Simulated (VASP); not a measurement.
Here is a VASP 6.6.1 calculation.

File INCAR:

```
SYSTEM = Co
ALGO     = Normal         ! electronic algorithm
EDIFF    = 1E-6           ! SCF threshold, eV
ENCUT    = 520            ! plane-wave cutoff, eV
GGA      = PE             ! functional
ISIF     = 2              ! what is computed and relaxed
ISMEAR   = -1             ! smearing method
LASPH    = .True.         ! aspherical terms in the spheres
LCHARG   = .True.         ! write CHGCAR
LELF     = .True.         ! ELF
LREAL    = .False.        ! projectors in reciprocal space
LVHAR    = .True.       
LWAVE    = .False.        ! write WAVECAR
NBANDS   = 10             ! bands
NELM     = 100            ! most SCF steps
PREC     = Accurate       ! precision mode
SIGMA    = 0.05           ! smearing width, eV
```

The input KPOINTS:

```
k-points
0
Gamma
  13 13 13
  0 0 0
```

POSCAR

```
Co
1.0
   -1.4145745000      1.3929095500      1.3921574700
    1.4429802800     -1.3751271500      1.4027808400
    1.4112696000      1.3718222500     -1.3743750600
Co
1
Direct
    0.0000000000      0.0000000000      0.0000000000
```

Potentials or basis: VASP PAW PBE potentials, release 64 (Co).

Launch:

```console
$ cat potpaw_PBE.64/Co/POTCAR > POTCAR
$ mpirun -np 1 vasp_std > vasp.out
```

Task: Predict the pressure.

Result: -10.1 GPa.

Stress tensor (GPa, compression positive):
```
 -6.50   0.36  -2.78
  0.36 -12.90  -1.71
 -2.78  -1.71 -11.03
```

Caveat: the run has no spin polarisation. Spin polarisation is off, so any magnetic state and its effect on volume and gap are missing.

Cost: the PBE single point behind this took 70 s of wall time on one MPI rank of Intel Xeon Platinum 8375C (Ice Lake). The host was shared, so the time is rough.
